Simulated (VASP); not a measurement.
SnO2:

```xyz
6
Lattice="4.4536 0.0000 0.0000 0.0000 4.4540 0.0000 0.0000 0.0000 3.0087" Properties=species:S:1:pos:R:3 pbc="T T T"
Sn    2.2268    2.2270    1.5044
Sn    0.0000    0.0000    0.0000
O     1.3628    1.3637    0.0000
O     3.5895    0.8633    1.5044
O     0.8640    3.5907    1.5044
O     3.0908    3.0904    0.0000
```

| Property | Result |
| --- | --- |
| Program | VASP 6.6.1 |
| Task | relaxation of the atoms |
| Functional | LDA |
| Potentials or basis | VASP PAW LDA potentials, release 64 (Sn_d, O) |
| Cutoff | 520 eV |
| k mesh | 6 × 6 × 10 |
| Occupations | gaussian, width 0.05 eV |
| Spin | no spin polarisation |

At the start: pressure 59.5 GPa; volume 9.95 Å³/atom.

Task: How do energy, volume and symmetry change on relaxing?

Result: Over 3 steps the energy falls by 5.0 meV/atom at a fixed cell; space group P4_2/mnm (No. 136, to 0.1 Å) before and after.

Step by step:
```csv
step,energy change (eV),largest force (eV/Å),pressure (GPa)
1,0.0000,0.7903,59.52
2,0.0014,0.8054,58.20
3,-0.0297,0.0017,58.65
```

Final structure:
```
Sn O
1.0
     4.45356    0.00000    0.00000
     0.00000    4.45403    0.00000
     0.00000    0.00000    3.00873
Sn O
2 4
Direct
  0.50000 0.50000 0.50000
  0.00000 0.00000 0.00000
  0.30300 0.30318 0.00000
  0.80300 0.19682 0.50000
  0.19700 0.80318 0.50000
  0.69700 0.69682 0.00000
```

The LDA relaxation behind this (6 atoms in its input) took 67 s on 2 MPI ranks of Intel Xeon 6975P-C (Granite Rapids). Command: `mpirun -np 2 vasp_std > vasp.out`. The host was shared, so the time is rough.
